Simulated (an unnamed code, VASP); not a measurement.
# One calculation of MoS2, two programs

File INCAR:

```
PREC = Accurate ; ENCUT = 600
EDIFF = 1E-7 ; ISMEAR = 0
SIGMA = 0.02 ; LREAL = False
LASPH = True ; NELM = 80
ALGO = Normal ; ISIF = 3
LWAVE = False ; LCHARG = False
GGA = PE ; IBRION = 2
NSW = 70 ; EDIFFG = -0.005
```

File KPOINTS:

```
Automatic mesh
0
Gamma
  12 12 4
```

File POSCAR:

```
MoS2
1.0
    3.1492451931      0.0000000000      0.0000000000
   -1.5746225966      2.7273263400      0.0000000000
    0.0000000000      0.0000000000     12.0926952890
Mo S
2 4
Direct
    0.6666666667      0.3333333333      0.2498985759
    0.3333333333      0.6666666667      0.7501014241
    0.3333333333      0.6666666667      0.3793877265
    0.6666666667      0.3333333333      0.8795880622
    0.3333333333      0.6666666667      0.1204119378
    0.6666666667      0.3333333333      0.6206122735
```

Input for the unnamed code:

```yaml
crystal:
  lattice:
    - [3.1492451931, 0.0, 0.0]
    - [-1.5746225966, 2.72732634, 0.0]
    - [0.0, 0.0, 12.092695289]
  atoms:
    - { symbol: Mo, position: [0.6666666667, 0.3333333333, 0.2498985759] }
    - { symbol: Mo, position: [0.3333333333, 0.6666666667, 0.7501014241] }
    - { symbol: S, position: [0.3333333333, 0.6666666667, 0.3793877265] }
    - { symbol: S, position: [0.6666666667, 0.3333333333, 0.8795880622] }
    - { symbol: S, position: [0.3333333333, 0.6666666667, 0.1204119378] }
    - { symbol: S, position: [0.6666666667, 0.3333333333, 0.6206122735] }
basis:
  ecutwfc: 420
kpoints:
  mp_grid: { grid: [12, 12, 4] }
hamiltonian:
  xc: pbe
scf:
  occupations: { method: gaussian, width: 0.02 }
output:
  forces: true
  stress: true
  eigenvalues: true
relax:
  adjacent_minimum: "off"
  f_tol: 0.005
  max_steps: 50
  cell: { stress_tol: 0.05 }
```

Alike in both runs: task relaxation of cell and atoms; functional PBE; k mesh 12 × 12 × 4; occupations gaussian, width 0.02 eV; no spin polarisation.

|  | VASP | unnamed code |
| --- | --- | --- |
| version | VASP 6.6.1 | unnamed code |
| potentials or method | VASP PAW PBE potentials, release 64 (Mo_sv, S), cutoff 600 eV | scalar-relativistic, plane waves, PAW |
| valence electrons in the cell | 52 | 52 |

The unnamed code gave:

| Property | Result |
| --- | --- |
| gap on the k mesh at the Fermi level, each at its own relaxed structure (eV) | 1.44 |
| relaxed volume (Å³/atom) | 21.54 |
| relaxed length of the cell vector where the two differ most in proportion (Å) | 14.709 |

Problem. Estimate VASP's values.

Solution. gap on the k mesh at the Fermi level, each at its own relaxed structure (eV): 1.38; relaxed volume (Å³/atom): 20.76; relaxed length of the cell vector where the two differ most in proportion (Å): 14.181.

Noted on VASP's run: the volume moved by over 15 %.

Run times:

- unnamed code: 84 s of wall time on 1 thread of an AMD EPYC 9R45 (Zen 5), started by `dft run input.yaml --threads 1 --pin off --max-ram 2560MiB --backend cpu --events-out ev --progress --plain --runs-dir out`.

Each time is that of a single run on a shared host, so it is rough. The unnamed code's time covers its whole relaxation, of 14 steps. The unnamed code was a development build.
